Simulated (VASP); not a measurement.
Wanted: the native input for a VASP 6.6.1 run.

```
Task                   : single point
Functional             : PBE
Dispersion             : D3(BJ)
Potentials or basis    : VASP PAW PBE potentials, release 64 (O, H)
Cutoff                 : 520 eV
k mesh                 : 1 × 1 × 1
Occupations            : gaussian, width 0.01 eV
Spin                   : no spin polarisation
Dipole correction      : no
Further INCAR settings : ALGO = Normal; EDIFF = 1e-06; NBANDS = 11; NELMDL = -8
```

The structure of OH2 lies in POSCAR:

```
H2O
1.0
   12.0000000000      0.0000000000      0.0000000000
    0.0000000000     12.5000000000      0.0000000000
    0.0000000000      0.0000000000     13.0000000000
O H
1 2
Direct
    0.5000000000      0.5000000000      0.5229517360
    0.5000000000      0.5611373503      0.4770566512
    0.5000000000      0.4388626497      0.4770566512
```

One way to write it, as run:

INCAR

```
PREC = Accurate
ENCUT = 520
EDIFF = 1E-6
ISMEAR = 0
SIGMA = 0.01
LREAL = F
LASPH = T
NELM = 120
ALGO = Normal
ISIF = 2
LWAVE = F
LCHARG = F
GGA = PE
IVDW = 12
NBANDS = 11
GGA_COMPAT = F
NELMDL = -8
```

KPOINTS

```
regular mesh
0
Gamma
  1 1 1
```

Potentials or basis: VASP PAW PBE potentials, release 64 (O, H).

Run with:

```sh
$ cat potpaw_PBE.64/O/POTCAR potpaw_PBE.64/H/POTCAR > POTCAR
$ mpirun -np 1 vasp_gam > vasp.out
```

Results of the run:

```
Largest force                   : 0.132 eV/Å
Gap between the frontier levels : 6.22 eV
Dispersion energy per atom      : -0.003 eV
```

Wall time 2.2 min on 1 thread of Intel(R) Xeon(R) 6975P-C (Granite Rapids) (shared host), peak memory 1.3 GiB.
